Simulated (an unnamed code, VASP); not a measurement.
BiIr: VASP beside the unnamed code

INCAR

```
ALGO = Normal ; EDIFF = 1E-6
ENCUT = 500 ; GGA = PE
GGA_COMPAT = False ; ISIF = 2
ISMEAR = 0 ; LASPH = True
LCHARG = False ; LREAL = False
LWAVE = False ; NBANDS = 19
NELM = 120 ; PREC = Accurate
SIGMA = 0.05
```

The input KPOINTS:

```
k-points
0
Gamma
  10 10 10
```

Contents of POSCAR:

```
BiIr
1.0
    0.0000000000      3.0521395876      3.0521395876
    3.0674769725     -0.0153373849      3.0674769725
    3.0674769725      3.0674769725     -0.0153373849
Ir Bi
1 1
Direct
    0.0000000000      0.0000000000      0.0000000000
    0.2500000000      0.2500000000      0.2500000000
```

Input for the unnamed code:

```yaml
crystal:
  lattice:
    - [0.0, 3.0521395876, 3.0521395876]
    - [3.0674769725, -0.0153373849, 3.0674769725]
    - [3.0674769725, 3.0674769725, -0.0153373849]
  atoms:
    - { symbol: Ir, position: [0.0, 0.0, 0.0] }
    - { symbol: Bi, position: [0.25, 0.25, 0.25] }
basis:
  ecutwfc: 420
  ecutrho_ratio: 4
kpoints:
  mp_grid: { grid: [10, 10, 10] }
hamiltonian:
  xc: pbe
scf:
  occupations: { method: gaussian, width: 0.05 }
output:
  forces: true
  stress: true
  eigenvalues: true
```

Change from the starting cell: strain e4 = -0.01, atoms carried along.

Alike in both runs: task single point; functional PBE; k mesh 10 × 10 × 10; occupations gaussian, width 0.05 eV; no spin polarisation.

|  | VASP | unnamed code |
| --- | --- | --- |
| version | VASP 6.6.1 | unnamed code |
| potentials or method | VASP PAW PBE potentials, release 64 (Ir, Bi_d), cutoff 500 eV | scalar-relativistic, plane waves, PAW |
| valence electrons in the cell | 24 | 32 |

|  | VASP | unnamed code | unnamed code less VASP |
| --- | --- | --- | --- |
| gap on the k mesh at the Fermi level (eV) | none | none | - |
| pressure (GPa) | 0.1 | 0.1 | -0.05 |
| traceless stress, the component that is largest in VASP (GPa) | 0.51 | 0.50 | -0.007 |
| rms of the force components (eV/Å) | 0.080 | 0.079 | -0.0011 |

Atom by atom the forces differ by 0.001 eV/Å (rms over components). A gap of «none» marks a metal or a gap that the smearing closes. The functional is the same, so the differences come from potentials, cutoffs and numerics. VASP's potentials hold 24 valence electrons a cell and the unnamed code's 32, so a difference there can come from the potentials and not from the codes.

Neither program's run includes spin-orbit coupling.

Cost of the runs:

- unnamed code: 6.7 s of wall time on 2 threads of an Arm Neoverse V2, started by `dft run input.yaml --threads 2 --pin off --max-ram 2662MiB --backend cpu --events-out ev --progress --plain --runs-dir out`.

Each run was timed once on a shared host, so it is rough. A run may also have computed things that aren't shown. The unnamed code was a development build. These times show the scale of the cost.
